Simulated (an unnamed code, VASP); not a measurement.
One calculation of TiTe, two programs

INCAR

```
  PREC = Accurate
  ENCUT = 600
  EDIFF = 1E-7
  ISMEAR = 0
  SIGMA = 0.1
  LREAL = False
  LASPH = True
  NELM = 100
  ALGO = Normal
  ISIF = 3
  LWAVE = False
  LCHARG = False
  GGA = PE
  IBRION = 2
  NSW = 100
  EDIFFG = -0.01
```

Contents of KPOINTS:

```
regular mesh
0
Gamma
  12 12 10
```

Contents of POSCAR:

```
TiTe
1.0
    5.2277732567      0.0000000000      0.0000000000
   -2.6138866283      4.5273844455      0.0000000000
    0.0000000000      0.0000000000      4.6859893456
Ti Te
2 2
Direct
    0.0000000000      0.0000000000      0.2846094644
    0.0000000000      0.0000000000      0.7153905356
    0.3333333333      0.6666666667      0.5000000000
    0.6666666667      0.3333333333      0.5000000000
```

Input for the unnamed code:

```yaml
crystal:
  lattice:
    - [5.2277732567, 0.0, 0.0]
    - [-2.6138866283, 4.5273844455, 0.0]
    - [0.0, 0.0, 4.6859893456]
  atoms:
    - { symbol: Ti, position: [0.0, 0.0, 0.2846094644] }
    - { symbol: Ti, position: [0.0, 0.0, 0.7153905356] }
    - { symbol: Te, position: [0.3333333333, 0.6666666667, 0.5] }
    - { symbol: Te, position: [0.6666666667, 0.3333333333, 0.5] }
basis:
  ecutwfc: 420
kpoints:
  mp_grid: { grid: [12, 12, 10] }
hamiltonian:
  xc: pbe
scf:
  occupations: { method: gaussian, width: 0.1 }
output:
  forces: true
  stress: true
  eigenvalues: true
relax:
  adjacent_minimum: "off"
  f_tol: 0.01
  max_steps: 80
  cell: { stress_tol: 0.05 }
```

Alike in both runs: task relaxation of cell and atoms; functional PBE; k mesh 12 × 12 × 10; occupations gaussian, width 0.1 eV; no spin polarisation.

|  | VASP | unnamed code |
| --- | --- | --- |
| version | VASP 6.6.1 | unnamed code |
| potentials or method | VASP PAW PBE potentials, release 64 (Ti_sv, Te), cutoff 600 eV | scalar-relativistic, plane waves, PAW |
| valence electrons in the cell | 36 | 56 |

```csv
,VASP,unnamed code,unnamed code less VASP
"gap on the k mesh at the Fermi level, each at its own relaxed structure (eV)",none,none,-
relaxed volume (Å³/atom),27.87,27.89,+0.021
relaxed cell length with the largest relative difference (Å),5.223,5.225,+0.0019
```

A gap of «none» marks a metal or a gap that the smearing closes. VASP's potentials hold 36 valence electrons a cell and the unnamed code's 56, so a difference there can come from the potentials and not from the codes.

Neither program's run includes spin-orbit coupling.

How long it took:

- unnamed code: 122 s of wall time on 1 thread of an Arm Neoverse V1, started by `dft run input.yaml --threads 1 --pin off --max-ram 2048MiB --backend cpu --events-out ev --progress --plain --runs-dir out`.

Each run was timed once on a host shared with other jobs, which can slow it. The unnamed code's time covers its whole relaxation, of 5 steps. The unnamed code was a development build.
